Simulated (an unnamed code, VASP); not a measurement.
## Two plane-wave programs on TePtSe

Contents of POSCAR:

```
TePtSe
1.0
    3.8852814697      0.0000000000      0.0000000000
   -1.9426407348      3.3647524536      0.0000000000
    0.0000000000      0.0000000000     30.7783045984
Pt Se Te
1 1 1
Direct
    0.3333333333      0.6666666667      0.2911108070
    0.6666666667      0.3333333333      0.3384627802
    0.6666666667      0.3333333333      0.2476677149
```

File INCAR.step1:

```
SYSTEM = TePtSe
  ALGO = Normal
  DIPOL = 0.5 0.5 0.292
  EDIFF = 1E-4
  ENCUT = 520
  GGA = PE
  IDIPOL = 3
  ISMEAR = -1
  LASPH = .TRUE.
  LCHARG = .FALSE.
  LDIPOL = .TRUE.
  LREAL = .FALSE.
  LWAVE = .TRUE.
  NBANDS = 18
  NELM = 80
  PREC = Accurate
  SIGMA = 0.02
```

File INCAR.step2:

```
SYSTEM = TePtSe
  ALGO = Normal
  DIPOL = 0.5 0.5 0.292
  EDIFF = 1E-6
  ENCUT = 520
  IDIPOL = 3
  ISIF = 2
  ISMEAR = -1
  ISTART = 1
  LASPH = .TRUE.
  LCHARG = .FALSE.
  LDIPOL = .TRUE.
  LMIXTAU = .TRUE.
  LREAL = .FALSE.
  LWAVE = .FALSE.
  METAGGA = R2SCAN
  NBANDS = 18
  NELM = 80
  PREC = Accurate
  SIGMA = 0.02
```

KPOINTS

```
k-points
0
G
  12 12 1
  0 0 0
```

Input for the unnamed code:

```yaml
crystal:
  lattice:
    - [3.8852814697, 0.0, 0.0]
    - [-1.9426407348, 3.3647524536, 0.0]
    - [0.0, 0.0, 30.7783045984]
  atoms:
    - { symbol: Pt, position: [0.3333333333, 0.6666666667, 0.291110807] }
    - { symbol: Se, position: [0.6666666667, 0.3333333333, 0.3384627802] }
    - { symbol: Te, position: [0.6666666667, 0.3333333333, 0.2476677149] }
  periodic: [true, true, false]
kpoints:
  mp_grid: { grid: [12, 12, 1] }
  band_path:
    path:
      - [0.0, 0.0, 0.0]
      - [0.5, 0.0, 0.0]
      - [0.3333333333, 0.3333333333, 0.0]
      - [0.1333333333, 0.1333333333, 0.0]
      - [0.15, 0.0, 0.0]
    npoints: 1
hamiltonian:
  xc: r2scan
scf:
  occupations: { method: fermi_dirac, width: 0.02 }
  n_extra_bands: 4
output:
  forces: true
  stress: true
  eigenvalues: true
```

Alike in both runs: task single point; functional r2SCAN; k mesh 12 × 12 × 1; occupations fermi-dirac, width 0.02 eV; no spin polarisation.

```csv
,VASP,unnamed code
version,VASP 6.6.1,unnamed code
potentials or method,"VASP PAW PBE potentials, release 64 (Pt, Se, Te)","plane waves, PAW"
plane-wave cutoff (eV),520,500
valence electrons in the cell,22,50
```

```csv
,VASP,unnamed code,unnamed code less VASP
rms of the force components (eV/Å),0.004,0.001,-0.0026
```

VASP's potentials were made for PBE, not for r2SCAN. Atom by atom the forces differ by 0.003 eV/Å (rms over components). With one functional, cell and mesh, what is left measures potentials, basis and numerics. VASP's potentials hold 22 valence electrons a cell and the unnamed code's 50, so a difference there can come from the potentials and not from the codes.

Neither program's run includes spin-orbit coupling.
